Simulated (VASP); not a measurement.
Here is a VASP 6.6.1 calculation.

Contents of INCAR:

```
SYSTEM = Ni
PREC = Accurate
ENCUT = 520
EDIFF = 1E-6
ISMEAR = 0
SIGMA = 0.05
LREAL = .FALSE.
LASPH = .TRUE.
NELM = 80
ALGO = Normal
ISIF = 2
LWAVE = .FALSE.
LCHARG = .FALSE.
NBANDS = 11
```

File KPOINTS:

```
Automatic mesh
0
G
  20 20 20
  0 0 0
```

Contents of POSCAR:

```
Ni
1.0
    0.0000000000      1.7121051126      1.7121051126
    1.7121051126      0.0000000000      1.7121051126
    1.7121051126      1.7121051126      0.0000000000
Ni
1
Direct
    0.0000000000      0.0000000000      0.0000000000
```

Potentials or basis: VASP PAW LDA potentials, release 64 (Ni).

Launch:

```console
$ cat potpaw_LDA.64/Ni/POTCAR > POTCAR
$ mpirun -np 1 vasp_std > vasp.out
```

**Question.** Predict the pressure.

**Answer.** -1.5 GPa.

**Question.** Predict the band gap on the k mesh.

**Answer.** Zero (band 5 reaches 10.27 eV, above the bottom of band 6 at 9.20 eV).

Caveat: the run has no spin polarisation. Spin polarisation is off, so any magnetic state and its effect on volume and gap are missing.

The LDA single point behind this took 14 s of wall time on one MPI rank of Intel Xeon Platinum 8375C (Ice Lake). The host was shared with other jobs, which can slow a run.
